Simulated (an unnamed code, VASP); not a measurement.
## C: VASP beside the unnamed code

Contents of POSCAR:

```
C
1.0
    2.4559134450      0.0000000000      0.0000000000
   -1.2279567225      2.1268834329      0.0000000000
    0.0000000000      0.0000000000      7.0106290262
C
4
Direct
    1.0000000000      1.0000000000      0.2500000000
    0.0000000000      0.0000000000      0.7500000000
    0.3333333333      0.6666666667      0.2500000000
    0.6666666667      0.3333333333      0.7500000000
```

Contents of INCAR.step1:

```
SYSTEM = C
PREC = Accurate
ENCUT = 520
ISMEAR = 1
SIGMA = 0.3
LREAL = .FALSE.
LASPH = .TRUE.
NELM = 100
NBANDS = 16
GGA = PE
ALGO = Normal
EDIFF = 1E-4
LWAVE = .TRUE.
LCHARG = .FALSE.
```

INCAR.step2

```
SYSTEM = C
PREC = Accurate
ENCUT = 520
EDIFF = 1E-6
ISMEAR = 1
SIGMA = 0.3
LREAL = .FALSE.
LASPH = .TRUE.
NELM = 100
ALGO = Normal
ISIF = 2
LWAVE = .FALSE.
LCHARG = .FALSE.
METAGGA = R2SCAN
LMIXTAU = .TRUE.
NBANDS = 16
ISTART = 1
```

File KPOINTS:

```
regular mesh
0
G
  15 15 5
  0 0 0
```

Input for the unnamed code:

```yaml
crystal:
  lattice:
    - [2.455913445, 0.0, 0.0]
    - [-1.2279567225, 2.1268834329, 0.0]
    - [0.0, 0.0, 7.0106290262]
  atoms:
    - { symbol: C, position: [1.0, 1.0, 0.25] }
    - { symbol: C, position: [0.0, 0.0, 0.75] }
    - { symbol: C, position: [0.3333333333, 0.6666666667, 0.25] }
    - { symbol: C, position: [0.6666666667, 0.3333333333, 0.75] }
hamiltonian:
  xc: r2scan
  pseudopotentials:
    kind: paw
    paw:
      C: "pseudopotentials/C.paw"
basis:
  ecutwfc: 500
  fft_grid_basis: typed
kpoints:
  mp_grid: { grid: [15, 15, 5], shift: [0, 0, 0] }
magnetization:
  spin_polarized: false
scf:
  occupations: { method: cold, width: 0.3 }
  lower_state_search: "off"
output:
  stress: true
```

Alike in both runs: task single point; functional r2SCAN; k mesh 15 × 15 × 5; no spin polarisation.

```csv
,VASP,unnamed code
version,VASP 6.6.1,unnamed code
potentials or method,"VASP PAW PBE potentials, release 64 (C)","plane waves (500 eV) with PAW, scalar-relativistic"
plane-wave cutoff (eV),520,500
occupations,"methfessel-paxton of order 1, width 0.3 eV","cold, width 0.3 eV"
valence electrons in the cell,16,16
```

```tsv
	VASP	unnamed code	unnamed code less VASP
pressure (GPa)	0.7	0.0	-0.64
traceless stress, the component that is largest in VASP (GPa)	-0.69	0.07	+0.757
```

VASP's potentials were made for PBE, not for r2SCAN.

Time and hardware:

- unnamed code: 2 s of wall time on 2 threads of an Intel Xeon Platinum 8375C (Ice Lake), started by `dft run input.yaml --threads 2 --pin off --max-ram 5120MiB --backend cpu --events-out ev --progress --plain --runs-dir out`.

Each time is that of a single run on a host shared with other jobs, which can slow it. A run may also have computed things that aren't shown. The unnamed code was a development build. These times show the scale of the cost.
